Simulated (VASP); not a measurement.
Write the native input for VASP 6.6.1 that does the following.

* Task: electric field gradients
* Functional: LDA
* Potentials or basis: VASP PAW LDA potentials, release 64 (Fe_sv)
* Cutoff: 510 eV
* k mesh: 22 × 22 × 22
* Occupations: gaussian, width 0.05 eV
* Spin: collinear spin, ferromagnetic start
* Starting moments: [2.18] μB
* Dipole correction: no
* Further INCAR settings: ALGO = Normal; EDIFF = 1e-08; NBANDS = 18

The structure of Fe lies in POSCAR:

```
Fe
1.0
   -1.3748523950      1.3748523950      1.3748523950
    1.3748523950     -1.3748523950      1.3748523950
    1.3748523950      1.3748523950     -1.3748523950
Fe
1
Direct
    0.0000000000      0.0000000000      0.0000000000
```

These files were run (other wordings do the same):

INCAR

```
SYSTEM = Fe
ALGO     = Normal         ! electronic algorithm
EDIFF    = 1E-8           ! SCF threshold, eV
ENCUT    = 510            ! plane-wave cutoff, eV
GGA      = CA             ! functional
GGA_COMPAT= .False.      
ISIF     = 2              ! what is computed and relaxed
ISMEAR   = 0              ! smearing method
ISPIN    = 2              ! spin polarisation
LASPH    = .True.         ! aspherical terms in the spheres
LCHARG   = .False.        ! write CHGCAR
LEFG     = .True.       
LMAXMIX  = 4              ! l up to which the mixer works
LORBIT   = 11             ! projections on sites
LREAL    = .False.        ! projectors in reciprocal space
LWAVE    = .False.        ! write WAVECAR
MAGMOM   = 2.18           ! initial moments
NBANDS   = 18             ! bands
NELM     = 200            ! most SCF steps
PREC     = Accurate       ! precision mode
SIGMA    = 0.05           ! smearing width, eV
```

KPOINTS

```
k-points
0
Gamma
  22 22 22
  0 0 0
```

Potentials or basis: VASP PAW LDA potentials, release 64 (Fe_sv).

Launch:

```console
$ cat potpaw_LDA.64/Fe_sv/POTCAR > POTCAR
$ mpirun -np 1 vasp_std > vasp.out
```

Results of the run:

```json
{"Pressure": "-3.9 GPa", "Net moment": "1.93 μB per cell", "Site moments": "Fe +1.90 μB", "Largest electric field gradient by atom": "under 0.05 V/Å² on every atom", "Valence electrons inside the program's atomic spheres": "Fe 13.79"}
```

Caveat: the cell stands under tension.

It took 100 s on 1 thread of Intel(R) Xeon(R) Platinum 8375C CPU @ 2.90GHz (Ice Lake), on a shared host, peak memory 0.19 GiB.
